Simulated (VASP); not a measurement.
# BaTiO3 (P4/mmm) in VASP: single point with PBE

Aim: the single point of BaTiO3 with PBE.

Everything below comes from runs of VASP 6.6.1. Logs are shortened: lines on timing, memory, paths and dates and some standing lists are left out, and cuts for length are marked.

## Step 1: The cell of the first run

The structure is tetragonal, space group P4/mmm (No. 123). The conventional cell has a = 4.019 Å, b = 4.019 Å, c = 4.180 Å, α = 90.00°, β = 90.00°, γ = 90.00°. Within 3.7 Å of Ba (site symmetry 4/mmm) lie 12 O at 2.84 to 2.90 Å and 8 Ti at 3.53 Å. Ti (site symmetry 4/mmm) has 6 O at 2.01 to 2.09 Å within 2.7 Å. Within 2.9 Å of O (site symmetry 4/mmm) lie 2 Ti at 2.09 Å and 4 Ba at 2.84 Å and 8 O at 2.90 Å. O (site symmetry mmm) has 2 Ti at 2.01 Å within 2.7 Å.

## Step 2: Single point, PBE (strain +0.000 along x and y, +0.040 along z)

Contents of INCAR:

```
SYSTEM = BaTiO3
ALGO = Normal ; EDIFF = 1E-6
ENCUT = 1340 ; GGA = PE
GGA_COMPAT = .False. ; ISIF = 2
ISMEAR = 0 ; LASPH = .True.
LCHARG = .False. ; LREAL = .False.
LWAVE = .False. ; NBANDS = 28
NELM = 120 ; PREC = Accurate
SIGMA = 0.05
```

Contents of KPOINTS:

```
k-points
0
Gamma
  8 8 8
  0 0 0
```

Contents of POSCAR:

```
BaTiO3
1.0
    4.0192318615      0.0000000000      0.0000000000
    0.0000000000      4.0192318615      0.0000000000
    0.0000000000      0.0000000000      4.1800525732
Ba Ti O
1 1 3
Direct
    0.0000000000      0.0000000000      0.0000000000
    0.5000000000      0.5000000000      0.5000000000
    0.5000000000      0.5000000000      0.0000000000
    0.5000000000      0.0000000000      0.5000000000
    0.0000000000      0.5000000000      0.5000000000
```

Potentials or basis: VASP PAW PBE potentials, release 64 (Ba_sv, Ti_sv, O_h).

On the command line:

```console
> cat potpaw_PBE.64/Ba_sv/POTCAR potpaw_PBE.64/Ti_sv/POTCAR potpaw_PBE.64/O_h/POTCAR > POTCAR
> mpirun -np 1 vasp_std > vasp.out
```

OUTCAR:

```text
SYSTEM = BaTiO3
   EDIFF = 1E-6
   ENCUT = 1340
   GGA = PE
   ISIF = 2
   ISMEAR = 0
   LASPH = .True.
   LREAL = .False.
   NELM = 120
   PREC = Accurate

 ion  position               nearest neighbor table
   1  0.000  0.000  0.000-   3 2.84   3 2.84   3 2.84   3 2.84   5 2.90   4 2.90   5 2.90   5 2.90
                             5 2.90   4 2.90   4 2.90   4 2.90   2 3.53   2 3.53   2 3.53   2 3.53
   2  0.500  0.500  0.500-   4 2.01   5 2.01   4 2.01   5 2.01   3 2.09   3 2.09   1 3.53   1 3.53
                             1 3.53   1 3.53   1 3.53   1 3.53   1 3.53   1 3.53
   3  0.500  0.500  0.000-   2 2.09   2 2.09   1 2.84   1 2.84   1 2.84   1 2.84
   4  0.500  0.000  0.500-   2 2.01   2 2.01   1 2.90   1 2.90   1 2.90   1 2.90
   5  0.000  0.500  0.500-   2 2.01   2 2.01   1 2.90   1 2.90   1 2.90   1 2.90

  LATTYP: Found a simple tetragonal cell.
 ALAT       =     4.0192318615
 C/A-ratio  =     1.0400127978

  Lattice vectors:

 A1 = (   4.0192318615,   0.0000000000,   0.0000000000)
 A2 = (   0.0000000000,   4.0192318615,   0.0000000000)
 A3 = (   0.0000000000,   0.0000000000,   4.1800525732)

Analysis of symmetry for initial positions (statically):
=====================================================================
 Subroutine PRICEL returns:
 Original cell was already a primitive cell.

 Routine SETGRP: Setting up the symmetry group for a
 simple tetragonal supercell.

 Subroutine GETGRP returns: Found 16 space group operations
 (whereof 16 operations were pure point group operations)
 out of a pool of 16 trial point group operations.

The static configuration has the point symmetry D_4h.

Analysis of symmetry for dynamics (positions and initial velocities):
=====================================================================
 Subroutine PRICEL returns:
 Original cell was already a primitive cell.

 Routine SETGRP: Setting up the symmetry group for a
 simple tetragonal supercell.

 Subroutine GETGRP returns: Found 16 space group operations
 (whereof 16 operations were pure point group operations)
 out of a pool of 16 trial point group operations.

The dynamic configuration has the point symmetry D_4h.

 Subroutine INISYM returns: Found 16 space group operations
 (whereof 16 operations are pure point group operations),
 and found     1 'primitive' translations

----------------------------------------------------------------------------------------

                                     Primitive cell

  volume of cell :      67.5255

  direct lattice vectors                    reciprocal lattice vectors
     4.019231861  0.000000000  0.000000000     0.248803760  0.000000000  0.000000000
     0.000000000  4.019231861  0.000000000     0.000000000  0.248803760  0.000000000
     0.000000000  0.000000000  4.180052573     0.000000000  0.000000000  0.239231441

  length of vectors
     4.019231861  4.019231861  4.180052573     0.248803760  0.248803760  0.239231441

  position of ions in fractional coordinates (direct lattice)
     0.000000000  0.000000000  0.000000000
     0.500000000  0.500000000  0.500000000
     0.500000000  0.500000000  0.000000000
     0.500000000  0.000000000  0.500000000
     0.000000000  0.500000000  0.500000000

  ion indices of the primitive-cell ions
   primitive index   ion index
                 1           1
                 2           2
                 3           3
                 4           4
                 5           5

----------------------------------------------------------------------------------------

 KPOINTS: k-points

Automatic generation of k-mesh.
 Grid dimensions read from file:
 generate k-points for:    8    8    8

 Generating k-lattice:

  Cartesian coordinates                     Fractional coordinates (reciprocal lattice)
     0.031100470  0.000000000  0.000000000     0.125000000  0.000000000  0.000000000
     0.000000000  0.031100470  0.000000000     0.000000000  0.125000000  0.000000000
     0.000000000  0.000000000  0.029903930     0.000000000  0.000000000  0.125000000

  Length of vectors
     0.031100470  0.031100470  0.029903930

  Shift w.r.t. Gamma in fractional coordinates (k-lattice)
     0.000000000  0.000000000  0.000000000

 Subroutine IBZKPT returns following result:
 ===========================================

 Found     75 irreducible k-points:

 Following reciprocal coordinates:
            Coordinates               Weight
  0.000000  0.000000  0.000000      1.000000
  0.125000  0.000000  0.000000      4.000000
  0.250000  0.000000  0.000000      4.000000
  0.375000  0.000000  0.000000      4.000000
  0.500000  0.000000  0.000000      2.000000
  0.125000  0.125000  0.000000      4.000000
[... 16 lines left out ...]
  0.375000  0.125000  0.125000     16.000000
  0.500000  0.125000  0.125000      8.000000
 [... further k-points ...]
   k-points           NKPTS =     75   k-points in BZ     NKDIM =     75   number of bands    NBANDS=     28
   number of dos      NEDOS =    301   number of ions     NIONS =      5
   total plane-waves  NPLWV = 115200
   dimension x,y,z NGX =    48 NGY =   48 NGZ =   50
   dimension x,y,z NGXF=    96 NGYF=   96 NGZF=  100
   ions per type =               1   1   3
   NGX,Y,Z   is equivalent  to a cutoff of  19.85, 19.85, 19.89 a.u.
   NGXF,Y,Z  is equivalent  to a cutoff of  39.71, 39.71, 39.77 a.u.
 SYSTEM =  BaTiO3
   PREC   = accura    normal or accurate (medium, high low for compatibility)
   ISTART =      0    job   : 0-new  1-cont  2-samecut
   ICHARG =      2    charge: 1-file 2-atom 10-const
   ISPIN  =      1    spin polarized calculation?
   LNONCOLLINEAR =      F non collinear calculations
   LSORBIT =      F    spin-orbit coupling
   LASPH  =      T    aspherical Exc in radial PAW
   ENCUT  = 1340.0 eV  98.49 Ry    9.92 a.u.  12.00 12.00 12.48*2*pi/ulx,y,z
   NELM   =    120;   NELMIN=  2; NELMDL= -5     # of ELM steps
   EDIFF  = 0.1E-05   stopping-criterion for ELM
   LREAL  =      F    real-space projection
   EDIFFG = 0.1E-04   stopping-criterion for IOM
   NSW    =      0    number of steps for IOM
   IBRION =     -1    ionic relax: 0-MD 1-quasi-New 2-CG
   NFREE  =      0    steps in history (QN), initial steepest desc. (CG)
   ISIF   =      2    stress and relaxation
   ISYM   =      2    0-nonsym 1-usesym 2-fastsym
   POTIM  = 0.5000    time-step for ionic-motion
   TEBEG  =    0.0;   TEEND  =   0.0 temperature during run
   PSTRESS=    0.0 pullay stress
   NELECT =      40.0000    total number of electrons
   NUPDOWN=      -1.0000    fix difference up-down
   EMIN   =  10.00;   EMAX   =-10.00  energy-range for DOS
   EFERMI =   0.00;   METHOD = LEGACY
   ISMEAR =     0;   SIGMA  =   0.05  broadening in eV -4-tet -1-fermi 0-gaus
   EFERMI_NEDOS =   21; number of points for ismear=-14 and -15
   IALGO  =     38    algorithm
   IMIX   =      4    mixing-type and parameters
     AMIX     =   0.40;   BMIX     =  1.00
     AMIX_MAG =   1.60;   BMIX_MAG =  1.00
  volume/ion in A,a.u.               =      13.51        91.14
  Fermi-wavevector in a.u.,A,eV,Ry     =   1.374903  2.598191 25.719903  1.890360
  Thomas-Fermi vector in A             =   2.500288
   LORBIT       =      0    0 simple, 1 ext, 2 COOP (PROOUT), +10 PAW based schemes
   GGA     = PE    functional components
   LHFCALC =     F    Hartree Fock is set to
   AEXX    =    0.0000 exact exchange contribution
   IVDW    =     0    specifies the selected vdW correction
   LEPSILON=     F    determine dielectric tensor
   LRPA    =     F    only Hartree local field effects (RPA)
 non-spin polarized calculation
 Gauss-broadening in eV      SIGMA  =   0.05
  energy-cutoff  :     1340.00
  volume of cell :       67.53
 maximum number of plane-waves:      7552
 NGX is ok and might be reduce to    48

 number of electron      39.9999999 magnetization

 Free energy of the ion-electron system (eV)
  ---------------------------------------------------
  ext. energy  EPLUGINS =         0.00000000
  ---------------------------------------------------
  free energy    TOTEN  =       -39.95486219 eV

  energy without entropy =      -39.95486219  energy(sigma->0) =      -39.95486219

 E-fermi :   4.1679     XC(G=0): -10.9919

 val. band max:        3.8300084574   @ k =   0.5000   0.5000   0.5000
 cond. band min:       5.4090992613   @ k =   0.0000   0.0000   0.0000
 fundamental gap:      1.5790908039
 Fermi energy:         4.1678782608

 k-point     1 :       0.0000    0.0000    0.0000
  band No.  band energies     occupation
      1     -53.0596      2.00000
      2     -29.2463      2.00000
      3     -29.2463      2.00000
      4     -29.2463      2.00000
      5     -21.1581      2.00000
      6     -13.0231      2.00000
[... 20 lines left out ...]
     27       8.9703      0.00000
     28      10.6343      0.00000

 k-point     2 :       0.1250    0.0000    0.0000
  band No.  band energies     occupation
      1     -53.0594      2.00000
      2     -29.2532      2.00000
      3     -29.2461      2.00000
      4     -29.2460      2.00000
      5     -21.1439      2.00000
      6     -13.0072      2.00000
[... 20 lines left out ...]
     27       9.2611      0.00000
     28      11.0142      0.00000

 k-point     3 :       0.2500    0.0000    0.0000
  band No.  band energies     occupation
      1     -53.0591      2.00000
      2     -29.2699      2.00000
      3     -29.2454      2.00000
      4     -29.2454      2.00000
      5     -21.1092      2.00000
      6     -13.0123      2.00000
[... 20 lines left out ...]
     27       9.9787      0.00000
     28      11.8595      0.00000

 k-point     4 :       0.3750    0.0000    0.0000
  band No.  band energies     occupation
      1     -53.0588      2.00000
      2     -29.2865      2.00000
      3     -29.2448      2.00000
      4     -29.2448      2.00000
      5     -21.0740      2.00000
      6     -13.0688      2.00000
[... 20 lines left out ...]
     27      10.8012      0.00000
     28      11.7596      0.00000

 k-point     5 :       0.5000    0.0000    0.0000
  band No.  band energies     occupation
      1     -53.0587      2.00000
      2     -29.2934      2.00000
      3     -29.2445      2.00000
      4     -29.2445      2.00000
      5     -21.0592      2.00000
      6     -13.1020      2.00000
[... 20 lines left out ...]
     27      11.2084      0.00000
     28      11.7173      0.00000

 k-point     6 :       0.1250    0.1250    0.0000
  band No.  band energies     occupation
      1     -53.0593      2.00000
      2     -29.2531      2.00000
      3     -29.2528      2.00000
      4     -29.2458      2.00000
      5     -21.1303      2.00000
      6     -12.9813      2.00000
[... 463 lines left out ...]
      5     -21.1207      2.00000
      6     -12.9872      2.00000
[... 20 lines left out ...]
     27       9.7341      0.00000
     28      11.3465      0.00000

 k-point    22 :       0.2500    0.1250    0.1250
  band No.  band energies     occupation
      1     -53.0589      2.00000
      2     -29.2694      2.00000
      3     -29.2521      2.00000
      4     -29.2493      2.00000
      5     -21.0888      2.00000
      6     -12.9442      2.00000
[... 20 lines left out ...]
     27      10.3557      0.00000
     28      11.7557      0.00000

 k-point    23 :       0.3750    0.1250    0.1250
  band No.  band energies     occupation
      1     -53.0586      2.00000
      2     -29.2859      2.00000
      3     -29.2515      2.00000
      4     -29.2486      2.00000
      5     -21.0565      2.00000
      6     -12.9572      2.00000
[... 20 lines left out ...]
     27      11.1467      0.00000
     28      12.1250      0.00000

 k-point    24 :       0.5000    0.1250    0.1250
  band No.  band energies     occupation
      1     -53.0585      2.00000
      2     -29.2927      2.00000
      3     -29.2512      2.00000
      4     -29.2483      2.00000
      5     -21.0430      2.00000
      6     -12.9758      2.00000
[... 20 lines left out ...]
     27      11.4773      0.00000
     28      12.2455      0.00000

 [... further k-points ...]

------------------------ aborting loop because EDIFF is reached ----------------------------------------

  FORCE on cell =-STRESS in cart. coord.  units (eV):
  Direction    XX          YY          ZZ          XY          YZ          ZX
  --------------------------------------------------------------------------------------
  -------------------------------------------------------------------------------------
  Total       -1.0047874     -1.0047874     -3.3773341      0.0000000      0.0000000      0.0000000
  in kB      -23.8405849    -23.8405849    -80.1339852      0.0000000      0.0000000      0.0000000
  external PRESSURE =     -42.6050516 kB  Pullay stress =       0.0000000 kB

 VOLUME and BASIS-vectors are now :
 -----------------------------------------------------------------------------
  energy-cutoff  :     1340.00
  volume of cell :       67.53
      direct lattice vectors                 reciprocal lattice vectors
     4.019231861  0.000000000  0.000000000     0.248803760  0.000000000  0.000000000
     0.000000000  4.019231861  0.000000000     0.000000000  0.248803760  0.000000000
     0.000000000  0.000000000  4.180052573     0.000000000  0.000000000  0.239231441

 POSITION                                       TOTAL-FORCE (eV/Angst)
 -----------------------------------------------------------------------------------
      0.00000      0.00000      0.00000         0.000000      0.000000      0.000000
      2.00962      2.00962      2.09003         0.000000      0.000000      0.000000
      2.00962      2.00962      0.00000         0.000000      0.000000      0.000000
      2.00962      0.00000      2.09003         0.000000      0.000000      0.000000
      0.00000      2.00962      2.09003         0.000000      0.000000      0.000000
 -----------------------------------------------------------------------------------
    total drift:                                0.000000     -0.000000     -0.000000

  FREE ENERGIE OF THE ION-ELECTRON SYSTEM (eV)
  ---------------------------------------------------
  free  energy   TOTEN  =       -39.9548621924 eV

  energy  without entropy=      -39.9548621924  energy(sigma->0) =      -39.95486219
```

Wall time 5.8 min (1 thread of Intel Xeon 6975P-C (Granite Rapids), shared host); peak memory 0.74 GiB.

Results:

```
Free energy            : -39.9549 eV
Pressure               : -4.3 GPa
Band gap on the k mesh : 1.58 eV (least direct gap 1.80 eV)
```

Caveat: the cell differs from its parent crystal (strain +0.000 along x and y, +0.040 along z); the stress differs along the axes, from -8 to -2 GPa; spin-orbit coupling is left out, which moves the levels of the heavy elements. A k mesh can miss the band edges.
